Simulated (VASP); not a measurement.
# Cr (P1) in VASP: further runs, part 2 of 2

VASP 6.6.1. The steps go on from the part before.

**3. Single point, PBEsol**

This run uses another cell than the first one, of 11.28 Å³/atom.

Input file INCAR:

```
SYSTEM = Cr
PREC = Accurate ; ENCUT = 520
EDIFF = 1E-6 ; ISMEAR = -1
SIGMA = 0.24 ; LREAL = Auto
LASPH = .True. ; NELM = 80
ALGO = Normal ; ISIF = 2
LWAVE = .False. ; LCHARG = .False.
GGA = PS ; NBANDS = 110
```

Input file KPOINTS:

```
regular mesh
0
Gamma
  2 2 2
  0 0 0
```

Input file POSCAR:

```
Cr
1.0
    5.6506510000      0.0000000000      0.0000000000
    0.0000000000      5.6506510000      0.0000000000
    0.0000000000      0.0000000000      5.6506510000
Cr
16
Direct
   -0.0605416969      0.0296779964     -0.0385442315
    0.4079352981      0.0289524163     -0.0383495636
   -0.0152902736      0.5265941924     -0.0587012010
   -0.0635325027      0.0247051180      0.4844397575
    0.1844212286      0.2338845560      0.2190721034
    0.4650614593      0.5323811363      0.0113615228
    0.4467626827      0.0658331226      0.4171731717
    0.7361629660      0.2816489640      0.1969153643
   -0.0631962583      0.5174271071      0.4453646137
    0.1679806451      0.7620537881      0.1871819725
    0.2319909688      0.2754726845      0.7063256959
    0.4294372454      0.5678106823      0.4449929751
    0.6980434644      0.8172332710      0.1724933994
    0.7274560046      0.2959305043      0.6796915966
    0.1753426287      0.8256570792      0.7205718421
    0.7048568386      0.7947225904      0.7180588573
```

Potentials or basis: VASP PAW PBE potentials, release 64 (Cr_pv).

Run with:

```bash
$ cat potpaw_PBE.64/Cr_pv/POTCAR > POTCAR
$ mpirun -np 1 vasp_std > vasp.out
```

OUTCAR:

```text
SYSTEM = Cr
   PREC = Accurate
   ENCUT = 520
   EDIFF = 1E-6
   ISMEAR = -1
   LREAL = Auto
   LASPH = .True.
   NELM = 80
   ISIF = 2
   GGA = PS

 ion  position               nearest neighbor table
   1  0.939  0.030  0.961-  13 2.17  15 2.23   8 2.26   5 2.32  16 2.33  10 2.36  14 2.50  11 2.60
                             2 2.65   4 2.70   3 2.82   3 2.86   4 2.96   2 3.00
   2  0.408  0.029  0.962-  15 2.21  11 2.24   5 2.25  13 2.35  10 2.40  16 2.54   7 2.59   1 2.65
                             8 2.69   6 2.84  14 2.84   6 2.88   1 3.00   7 3.09
   3  0.985  0.527  0.941-  10 2.18  15 2.36  11 2.39   8 2.44  14 2.45  16 2.53   5 2.54  13 2.65
                             6 2.74   9 2.82   1 2.82   1 2.86   9 2.86   6 2.96
   4  0.936  0.025  0.484-  15 2.21  14 2.23  16 2.27   5 2.37   8 2.46  13 2.51  11 2.52  10 2.60
                             1 2.70   9 2.79   7 2.80   9 2.87   7 2.92   1 2.96
   5  0.184  0.234  0.219-   7 2.09   2 2.25   1 2.32   4 2.37   9 2.48   3 2.54   8 2.55   6 2.60
                            12 2.67  10 2.67  11 2.78  11 2.92  10 2.99   8 3.13
   6  0.465  0.532  0.011-  13 2.27   8 2.34  10 2.34  12 2.47   5 2.60  16 2.60  11 2.61  14 2.74
                             3 2.74   2 2.84  15 2.85   2 2.88   3 2.96
   7  0.447  0.066  0.417-   5 2.09  11 2.35   8 2.39  13 2.43  14 2.53   2 2.59  10 2.67  15 2.67
                            16 2.71   4 2.80  12 2.82  12 2.84   4 2.92   2 3.09
   8  0.736  0.282  0.197-   9 2.24   1 2.26   6 2.34   7 2.39   3 2.44   4 2.46   5 2.55  13 2.64
                             2 2.69  14 2.73  12 2.75  14 2.92  13 3.04   5 3.13
   9  0.937  0.517  0.445-  14 2.17   8 2.24  10 2.40   5 2.48  16 2.56  11 2.61  13 2.66  15 2.70
                             4 2.79  12 2.80   3 2.82   3 2.86   4 2.87  12 2.88
  10  0.168  0.762  0.187-   3 2.18   6 2.34  12 2.35   1 2.36   2 2.40   9 2.40   4 2.60  15 2.66
                             7 2.67   5 2.67  13 2.67   5 2.99  13 3.01  15 3.04
  11  0.232  0.275  0.706-   2 2.24   7 2.35   3 2.39  12 2.48   4 2.52  15 2.56   1 2.60   6 2.61
                             9 2.61   5 2.78  14 2.81  14 2.86   5 2.92  15 3.13
  12  0.429  0.568  0.445-  10 2.35   6 2.47  11 2.48  16 2.54  15 2.57  13 2.58  14 2.64   5 2.67
                             8 2.75   9 2.80   7 2.82   7 2.84   9 2.88
  13  0.698  0.817  0.172-   1 2.17   6 2.27   2 2.35   7 2.43   4 2.51  16 2.57  12 2.58   8 2.64
                             3 2.65   9 2.66  10 2.67  10 3.01   8 3.04  16 3.09
  14  0.727  0.296  0.680-   9 2.17   4 2.23   3 2.45   1 2.50   7 2.53  12 2.64   8 2.73   6 2.74
                            11 2.81  16 2.83   2 2.84  16 2.84  11 2.86   8 2.92
  15  0.175  0.826  0.721-   4 2.21   2 2.21   1 2.23   3 2.36  11 2.56  12 2.57  10 2.66  16 2.66
                             7 2.67   9 2.70   6 2.85  16 3.00  10 3.04  11 3.13
[... 190 lines left out ...]
  ext. energy  EPLUGINS =         0.00000000
  ---------------------------------------------------
  free energy    TOTEN  =      -160.95216612 eV

  energy without entropy =     -158.00690777  energy(sigma->0) =     -159.47953694

 E-fermi :  11.1069     XC(G=0): -13.9166

 val. band max:       11.1061250252   @ k =   0.0000   0.0000   0.5000
 cond. band min:      11.1386499168   @ k =   0.5000   0.5000   0.0000
 fundamental gap:      0.0325248916
 Fermi energy:        11.1068822422

 k-point     1 :       0.0000    0.0000    0.0000
  band No.  band energies     occupation
      1     -32.4976      2.00000
      2     -32.4481      2.00000
      3     -32.4095      2.00000
      4     -32.3871      2.00000
      5     -32.3351      2.00000
      6     -32.3165      2.00000
[... 877 lines left out ...]
    107      12.3741      0.01013
    108      12.4088      0.00878
 [bands above 108 left out]

------------------------ aborting loop because EDIFF is reached ----------------------------------------

  FORCE on cell =-STRESS in cart. coord.  units (eV):
  Direction    XX          YY          ZZ          XY          YZ          ZX
  --------------------------------------------------------------------------------------
  -------------------------------------------------------------------------------------
  Total        8.8502356      7.0942806      9.6135492      0.1581967      0.8580035      1.0262012
  in kB       78.5904830     62.9975250     85.3687417      1.4047937      7.6191091      9.1127117
  external PRESSURE =      75.6522499 kB  Pullay stress =       0.0000000 kB

 VOLUME and BASIS-vectors are now :
 -----------------------------------------------------------------------------
  energy-cutoff  :      520.00
  volume of cell :      180.42
      direct lattice vectors                 reciprocal lattice vectors
     5.650651000  0.000000000  0.000000000     0.176970760  0.000000000  0.000000000
     0.000000000  5.650651000  0.000000000     0.000000000  0.176970760  0.000000000
     0.000000000  0.000000000  5.650651000     0.000000000  0.000000000  0.176970760

 POSITION                                       TOTAL-FORCE (eV/Angst)
 -----------------------------------------------------------------------------------
      5.30855      0.16770      5.43285        -0.289391      0.764309     -0.879821
      2.30510      0.16360      5.43395         2.758859      0.632991     -0.959867
      5.56425      2.97560      5.31895        -1.818853     -0.194112     -0.000629
      5.29165      0.13960      2.73740         0.487373      0.221783     -1.703444
      1.04210      1.32160      1.23790         0.715405      2.885619     -0.535962
      2.62790      3.00830      0.06420        -0.127077     -0.337134     -3.038581
[... 8 lines left out ...]
      0.99080      4.66550      4.07170         1.922769     -3.275747     -1.713933
      3.98290      4.49070      4.05750        -1.601559     -0.795999     -1.275034
 -----------------------------------------------------------------------------------
    total drift:                               -0.007680      0.026246     -0.005915

  FREE ENERGIE OF THE ION-ELECTRON SYSTEM (eV)
  ---------------------------------------------------
  free  energy   TOTEN  =      -160.9521661163 eV

  energy  without entropy=     -158.0069077669  energy(sigma->0) =     -159.47953694
```

OSZICAR:

```text
N       E                     dE             d eps       ncg     rms          rms(c)
DAV:   1     0.291613522344E+04    0.29161E+04   -0.10498E+05  1760   0.223E+03
DAV:   2     0.603464229742E+02   -0.28558E+04   -0.28030E+04  1760   0.698E+02
DAV:   3    -0.174886064668E+03   -0.23523E+03   -0.22617E+03  2304   0.206E+02
[... 37 lines left out ...]
DAV:  41    -0.160952161921E+03   -0.12817E-05   -0.12790E-05  1024   0.105E-04    0.750E-04
DAV:  42    -0.160952163059E+03   -0.11385E-05   -0.11373E-05  1024   0.705E-05    0.816E-04
DAV:  43    -0.160952164105E+03   -0.10455E-05   -0.10461E-05  1024   0.602E-05    0.866E-04
DAV:  44    -0.160952165121E+03   -0.10160E-05   -0.10139E-05  1024   0.616E-05    0.927E-04
DAV:  45    -0.160952166116E+03   -0.99564E-06   -0.99558E-06  1024   0.660E-05
   1 F= -.16095217E+03 E0= -.15947954E+03  d E =-.294526E+01
```

Run time: 5.8 min. Hardware: 1 thread of Intel Xeon Platinum 8559C (Emerald Rapids), shared host; peak memory 0.31 GiB.

What came out:

```
Free energy            : -160.9522 eV
Pressure               : 7.6 GPa
Largest force          : 4.167 eV/Å
Band gap on the k mesh : zero (bands 96 and 97 overlap by 0.15 eV)
```

Forces in eV/Å, atoms in the order of the input:
```
Cr  -0.289  0.764 -0.880
Cr   2.759  0.633 -0.960
Cr  -1.819 -0.194 -0.001
Cr   0.487  0.222 -1.703
Cr   0.715  2.886 -0.536
Cr  -0.127 -0.337 -3.039
Cr   0.765 -1.783  2.559
Cr  -2.341  1.003  0.016
Cr   0.826  1.374  0.488
Cr   1.224  0.395  2.063
Cr  -0.977  1.827 -0.223
Cr   0.824 -0.658  1.036
Cr  -0.570 -2.130  2.618
Cr  -1.797  0.070  1.549
Cr   1.923 -3.276 -1.714
Cr  -1.602 -0.796 -1.275
```

Caveat: the k points lie up to 0.56 Å⁻¹ apart; the atoms stand as in a frame of molecular dynamics; the PAW data sets were made with another functional, which shifts forces and pressure a little; the run has no spin polarisation. Spin polarisation is off, so any magnetic state and its effect on volume and gap are missing.

The gap in the log of VASP goes by the Fermi energy; the results here count the filled bands.